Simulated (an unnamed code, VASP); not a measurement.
## One calculation of Rh, two programs

```
Rh
1.0
     2.58289    0.00000    0.00000
    -1.29144    2.23685    0.00000
     0.00000    0.00000    4.69182
Rh
2
Cartesian
  1.2914 0.7456 3.5189
  0.0000 1.4912 1.1730
```

Alike in both runs: task single point; functional PBEsol; k mesh 21 × 21 × 12; occupations gaussian, width 0.15 eV; no spin polarisation.

|  | VASP | unnamed code |
| --- | --- | --- |
| version | VASP 6.6.1 | unnamed code |
| potentials or method | VASP PAW PBE potentials, release 64 (Rh_pv) | scalar-relativistic, plane waves, PAW |
| plane-wave cutoff (eV) | 520 | 420 |
| valence electrons in the cell | 30 | 34 |

VASP gave:

* gap on the k mesh at the Fermi level (eV): none
* pressure (GPa): 4.2
* traceless stress, the component that is largest in VASP (GPa): -24.68

Problem. What did the unnamed code give for the same quantities?

Solution. gap on the k mesh at the Fermi level (eV): none; pressure (GPa): 4.3; traceless stress, the component that is largest in VASP (GPa): -24.74.

VASP's potentials were made for PBE, not for PBEsol, and the unnamed code warns of the same on its side. A gap of «none» marks a metal or a gap that the smearing closes. VASP's potentials hold 30 valence electrons a cell and the unnamed code's 34, so a difference there can come from the potentials and not from the codes.

Cost of the runs:

|  | VASP | unnamed code |
| --- | --- | --- |
| wall time | not given | 15 s |
| run on | 1 core | 1 thread |
| processor | AMD EPYC 7571 | Arm Neoverse N1 |
| launch command | `mpirun -np 1 vasp_std > vasp.out` | `dft run input.yaml --threads 1 --pin off --max-ram 2048MiB --backend cpu --events-out ev --progress --plain --runs-dir out` |

Each time is that of a single run on a host shared with other jobs, which can slow it. A time includes anything else that the run computed. The unnamed code was a development build.
